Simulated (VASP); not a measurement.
Wanted: the native input for a VASP 6.6.1 run.

* Task: relaxation of cell and atoms
* Functional: PBE
* Potentials or basis: VASP PAW PBE potentials, release 64 (Bi_d, N)
* Cutoff: 600 eV
* k mesh: 5 × 5 × 3
* Occupations: gaussian, width 0.15 eV
* Spin: no spin polarisation
* Dipole correction: no
* Further INCAR settings: ALGO = Normal; EDIFF = 1e-07; IBRION = 2; EDIFFG = -0.08; NSW = 36; ISIF = 3

The structure of BiN lies in POSCAR:

```
BiN
1.0
    1.7742521300     -2.7915822900      0.0000000000
    1.7742521300      2.7915822900      0.0000000000
    0.0000000000      0.0000000000      4.7972865600
Bi N
1 1
Direct
    0.0000000000      0.0000000000      0.5000000000
    0.0000000000      0.0000000000      0.0000000000
```

The cell was generated, and may not be a known phase.

These files were run (other wordings do the same):

INCAR

```
SYSTEM = BiN
ALGO = Normal ; EDIFF = 1E-7
EDIFFG = -0.08 ; ENCUT = 600
GGA = PE ; GGA_COMPAT = .FALSE.
IBRION = 2 ; ISIF = 3
ISMEAR = 0 ; LASPH = .TRUE.
LCHARG = .FALSE. ; LREAL = .FALSE.
LWAVE = .FALSE. ; NELM = 120
NELMIN = 4 ; NSW = 36
PREC = Accurate ; SIGMA = 0.15
```

KPOINTS

```
k-points
0
G
  5 5 3
  0 0 0
```

Potentials or basis: VASP PAW PBE potentials, release 64 (Bi_d, N).

Run with:

```bash
$ cat potpaw_PBE.64/Bi_d/POTCAR potpaw_PBE.64/N/POTCAR > POTCAR
$ mpirun -np 1 vasp_std > vasp.out
```

It gave:

```
Relaxed volume                        : 24.22 Å³/atom
Relaxed cell                          : a = 3.679 Å, b = 3.679 Å, c = 4.129 Å, α = 90.00°, β = 90.00°, γ = 119.90°
Space group after relaxing (to 0.1 Å) : P6/mmm (No. 191)
Energy gained by relaxing             : 240.0 meV/atom
Ionic steps                           : 21
Pressure after relaxing               : -0.3 GPa
Band gap on the k mesh                : 0.63 eV (least direct gap 1.04 eV)
```

Caveat: the k points lie up to 0.51 Å⁻¹ apart in the final cell; spin-orbit coupling is left out, which moves the levels of the heavy elements.

Wall time 3.9 min on 1 thread of Intel Xeon 8481C, with other jobs on the host, peak memory 0.19 GiB.
